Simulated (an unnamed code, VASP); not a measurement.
## Two plane-wave programs on Sb

The input INCAR:

```
SYSTEM = Sb
  PREC = Accurate
  ENCUT = 500
  EDIFF = 1E-7
  ISMEAR = 0
  SIGMA = 0.1
  LREAL = .FALSE.
  LASPH = .TRUE.
  NELM = 120
  ALGO = Normal
  ISIF = 3
  LWAVE = .FALSE.
  LCHARG = .FALSE.
  GGA = PE
  IBRION = 2
  NSW = 90
  EDIFFG = -0.04
  GGA_COMPAT = .FALSE.
  NELMIN = 4
```

File KPOINTS:

```
Automatic mesh
0
G
  6 6 4
  0 0 0
```

POSCAR

```
Sb
1.0
    4.1644307200      0.0000000000      0.0000000000
   -2.0822153600      3.6065028000      0.0000000000
    0.0000000000      0.0000000000      6.9388679700
Sb
4
Direct
    0.0000000000      0.0000000000      0.8025568000
    0.0000000000      0.0000000000      0.1974432000
    0.3333333300      0.6666666700      0.6146058900
    0.6666666700      0.3333333300      0.3853941100
```

Input for the unnamed code:

```yaml
crystal:
  lattice:
    - [4.16443072, 0.0, 0.0]
    - [-2.08221536, 3.6065028, 0.0]
    - [0.0, 0.0, 6.93886797]
  atoms:
    - { symbol: Sb, position: [0.0, 0.0, 0.8025568] }
    - { symbol: Sb, position: [0.0, 0.0, 0.1974432] }
    - { symbol: Sb, position: [0.33333333, 0.66666667, 0.61460589] }
    - { symbol: Sb, position: [0.66666667, 0.33333333, 0.38539411] }
basis:
  ecutwfc: 420
kpoints:
  mp_grid: { grid: [6, 6, 4] }
hamiltonian:
  xc: pbe
scf:
  occupations: { method: gaussian, width: 0.1 }
  lower_state_search: "off"
output:
  forces: true
  stress: true
  eigenvalues: true
relax:
  adjacent_minimum: "off"
  f_tol: 0.04
  max_steps: 70
  cell: { stress_tol: 0.4 }
```

Alike in both runs: task relaxation of cell and atoms; functional PBE; k mesh 6 × 6 × 4; occupations gaussian, width 0.1 eV; no spin polarisation.

```csv
,VASP,unnamed code
version,VASP 6.6.1,unnamed code
potentials or method,"VASP PAW PBE potentials, release 64 (Sb_d_GW)","scalar-relativistic, plane waves, PAW"
plane-wave cutoff (eV),500,420
valence electrons in the cell,60,60
```

The unnamed code gave:

* gap on the k mesh at the Fermi level, each at its own relaxed structure (eV): 0.21
* relaxed volume (Å³/atom): 37.53
* relaxed length of the cell vector where the two differ most in proportion (Å): 9.436

Task: Which values does VASP return?

Result: gap on the k mesh at the Fermi level, each at its own relaxed structure (eV): 0.22; relaxed volume (Å³/atom): 36.77; relaxed length of the cell vector where the two differ most in proportion (Å): 9.206.

Spin-orbit coupling is off throughout. Noted on VASP's run: the volume moved by over 15 %.

Time and hardware:

|  | unnamed code | VASP |
| --- | --- | --- |
| wall time | 108 s | not given |
| run on | 1 thread | 1 core |
| processor | Arm Neoverse V1 | Intel Xeon 6975P-C (Granite Rapids) |
| launch command | `dft run input.yaml --threads 1 --pin off --max-ram 2560MiB --backend cpu --events-out ev --progress --plain --runs-dir out` | `mpirun -np 1 vasp_std > vasp.out` |

Each run was timed once on a shared host, so it is rough. The unnamed code's time covers its whole relaxation, of 16 steps. The unnamed code was a development build.
